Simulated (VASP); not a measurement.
Write the native input for VASP 6.6.1 that does the following.

```
Task                   : single point
Functional             : r2SCAN
Potentials or basis    : VASP PAW PBE potentials, release 64 (Ta_pv)
Cutoff                 : 550 eV
k mesh                 : 18 × 18 × 18
Occupations            : gaussian, width 0.1 eV
Spin                   : no spin polarisation
Dipole correction      : no
Further INCAR settings : ALGO = Normal; EDIFF = 1e-06; NBANDS = 12
```

The system is Ta.

```
Ta
1.0
     0.00000    2.08779    2.08779
     2.08779    0.00000    2.08779
     2.08779    2.08779    0.00000
Ta
1
Cartesian
  0.0000 0.0000 0.0000
```

This isn't the form of Ta at room conditions, which is bcc.

The input as run:

POSCAR

```
Ta
1.0
    0.0000000000      2.0877944925      2.0877944925
    2.0877944925      0.0000000000      2.0877944925
    2.0877944925      2.0877944925      0.0000000000
Ta
1
Direct
    0.0000000000      0.0000000000      0.0000000000
```

INCAR.step1

```
PREC = Accurate
ENCUT = 550
ISMEAR = 0
SIGMA = 0.1
LREAL = F
LASPH = T
NELM = 120
NBANDS = 12
GGA = PE
ALGO = Normal
EDIFF = 1E-5
LWAVE = T
LCHARG = F
GGA_COMPAT = F
```

INCAR.step2

```
PREC = Accurate
ENCUT = 550
EDIFF = 1E-6
ISMEAR = 0
SIGMA = 0.1
LREAL = F
LASPH = T
NELM = 120
ALGO = Normal
ISIF = 2
LWAVE = F
LCHARG = F
METAGGA = R2SCAN
LMIXTAU = T
NBANDS = 12
ISTART = 1
GGA_COMPAT = F
```

KPOINTS

```
Automatic mesh
0
Gamma
  18 18 18
```

Potentials or basis: VASP PAW PBE potentials, release 64 (Ta_pv).

The run is started by

```console
$ cat potpaw_PBE.64/Ta_pv/POTCAR > POTCAR
$ cp INCAR.step1 INCAR
$ mpirun -np 1 vasp_std > vasp.out
$ cp INCAR.step2 INCAR
$ mpirun -np 1 vasp_std > vasp.out
```

It gave:

```yaml
Pressure: 5.3 GPa
Band_gap_on_the_k_mesh: zero (an odd number of electrons rules out a gap without spin polarisation)
```

Caveat: the cell stands under pressure; the PAW data sets were made with another functional, which shifts forces and pressure a little; spin-orbit coupling is left out, which moves the levels of the heavy elements.

Wall time 84 s on 1 thread of Intel(R) Xeon(R) Processor (Emerald Rapids) (shared host), peak memory 0.18 GiB.
